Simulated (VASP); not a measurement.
A run of VASP 6.6.1 is set up as follows.

File INCAR:

```
  PREC = Accurate
  ENCUT = 520
  EDIFF = 1E-7
  ISMEAR = 0
  SIGMA = 0.05
  LREAL = False
  LASPH = True
  NELM = 60
  ALGO = Normal
  ISIF = 2
  LWAVE = False
  LCHARG = True
  GGA = PE
  LELF = True
  LVHAR = True
  NBANDS = 24
```

Contents of KPOINTS:

```
Automatic mesh
0
Gamma
  6 6 6
```

Contents of POSCAR:

```
KCl
1.0
    0.0000000000     -3.2269449210     -3.1154619723
   -3.2269449210      0.0000000000     -3.1154619723
    3.2269449210      3.2269449210     -6.2309239447
K Cl
2 2
Direct
   -0.0626836044      0.0808071280      0.0000000000
    0.5626836044      0.4191928720      0.5000000000
    0.7500000000      0.7500000000      0.7500000000
    0.2500000000      0.2500000000      0.2500000000
```

Potentials or basis: VASP PAW PBE potentials, release 64 (K_sv, Cl).

Launch:

```sh
$ cat potpaw_PBE.64/K_sv/POTCAR potpaw_PBE.64/Cl/POTCAR > POTCAR
$ mpirun -np 1 vasp_std > vasp.out
```

Predict the pressure.

0.7 GPa.

What does it give for the largest force?

0.378 eV/Å.

Predict the band gap on the k mesh.

5.05 eV.

Forces in eV/Å, atoms in the order of the input:
```
K    0.302 -0.211  0.088
K   -0.302  0.211 -0.088
Cl   0.000  0.000  0.000
Cl   0.000  0.000  0.000
```

Caveat: the cell differs from its parent crystal (atoms displaced along a vibrational mode, the cell strained). A k mesh can miss the band edges.

The PBE single point behind this (4 atoms in its input) took 4 min (wall time) on one MPI rank of AMD EPYC 9R14 (Zen 4). The host was shared, so the time is rough.
